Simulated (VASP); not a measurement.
Write the native input for VASP 6.6.1 that does the following.

- Task: relaxation of the atoms
- Functional: PBE
- Potentials or basis: VASP PAW PBE potentials, release 64 (Rh_pv)
- Cutoff: 520 eV
- k mesh: 15 × 15 × 1
- Occupations: gaussian, width 0.1 eV
- Spin: no spin polarisation
- Dipole correction: yes
- Further INCAR settings: ALGO = Normal; EDIFF = 1e-07; IBRION = 2; EDIFFG = -0.02; NSW = 80

The structure of Rh lies in POSCAR:

```
Rh
1.0
    2.7081750602      0.0000000000      0.0000000000
   -1.3540875301      2.3453484000      0.0000000000
    0.0000000000      0.0000000000     26.0560783861
Rh
6
Direct
    0.6666666667      0.3333333333      0.2878407061
    0.3333333333      0.6666666667      0.3727044236
    0.0000000000      0.0000000000      0.4575681412
    0.6666666667      0.3333333333      0.5424318588
    0.3333333333      0.6666666667      0.6272955764
    0.0000000000      0.0000000000      0.7121592939
```

One way to write it, as run:

INCAR

```
SYSTEM = Rh
PREC = Accurate
ENCUT = 520
EDIFF = 1E-7
ISMEAR = 0
SIGMA = 0.1
LREAL = .FALSE.
LASPH = .TRUE.
NELM = 100
ALGO = Normal
ISIF = 2
LWAVE = .FALSE.
LCHARG = .FALSE.
LDIPOL = .TRUE.
IDIPOL = 3
DIPOL = 0.5 0.5 0.500
GGA = PE
IBRION = 2
NSW = 80
EDIFFG = -0.02
KPAR = 2
```

KPOINTS

```
Automatic mesh
0
G
  15 15 1
  0 0 0
```

Potentials or basis: VASP PAW PBE potentials, release 64 (Rh_pv).

Run with:

```console
$ cat potpaw_PBE.64/Rh_pv/POTCAR > POTCAR
$ mpirun -np 2 vasp_std > vasp.out
```

It gave:

- Energy gained by relaxing: 2.7 meV/atom
- Ionic steps: 9
- Largest force after relaxing: 0.007 eV/Å
- Band gap on the k mesh: zero (bands 45 and 46 overlap by 1.63 eV)

Wall time 11 min on 2 MPI ranks on Intel(R) Xeon(R) Platinum 8488C (Sapphire Rapids), with other jobs on the host, peak memory 0.36 GiB a rank.
